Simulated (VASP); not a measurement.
A run of VASP 6.6.1 is set up as follows.

INCAR

```
SYSTEM = CuAu
PREC = Accurate
ENCUT = 520
EDIFF = 1E-6
ISMEAR = 0
SIGMA = 0.15
LREAL = .FALSE.
LASPH = .TRUE.
NELM = 80
ALGO = Fast
ISIF = 2
LWAVE = .FALSE.
LCHARG = .FALSE.
GGA = CA
NBANDS = 18
```

The input KPOINTS:

```
regular mesh
0
G
  18 18 14
  0 0 0
```

Contents of POSCAR:

```
CuAu
1.0
    2.8000000000      0.0000000000      0.0000000000
    0.0000000000      2.8000000000      0.0000000000
    0.0000000000      0.0000000000      3.8535000000
Cu Au
1 1
Direct
    0.5000000000      0.5000000000      0.5000000000
    0.0000000000      0.0000000000      0.0000000000
```

Potentials or basis: VASP PAW LDA potentials, release 64 (Cu, Au).

Run with:

```console
$ cat potpaw_LDA.64/Cu/POTCAR potpaw_LDA.64/Au/POTCAR > POTCAR
$ mpirun -np 1 vasp_std > vasp.out
```

Question: Estimate the band gap on the k mesh.

Answer: Zero (bands 11 and 12 overlap by 7.23 eV).

Question: Predict the pressure.

Answer: -13.3 GPa.

Stress tensor (GPa, compression positive):
```
-12.50   0.00   0.00
  0.00 -12.50   0.00
  0.00   0.00 -14.75
```

Caveat: the cell differs from its parent crystal (strain +0.000 along x and y, +0.050 along z); the cell stands under tension; spin-orbit coupling is left out, which moves the levels of the heavy elements.

The LDA single point behind this (2 atoms in its input) needed 3.5 min (wall time) on one MPI rank of Intel Xeon 8481C. The host was shared with other jobs, which can slow a run.
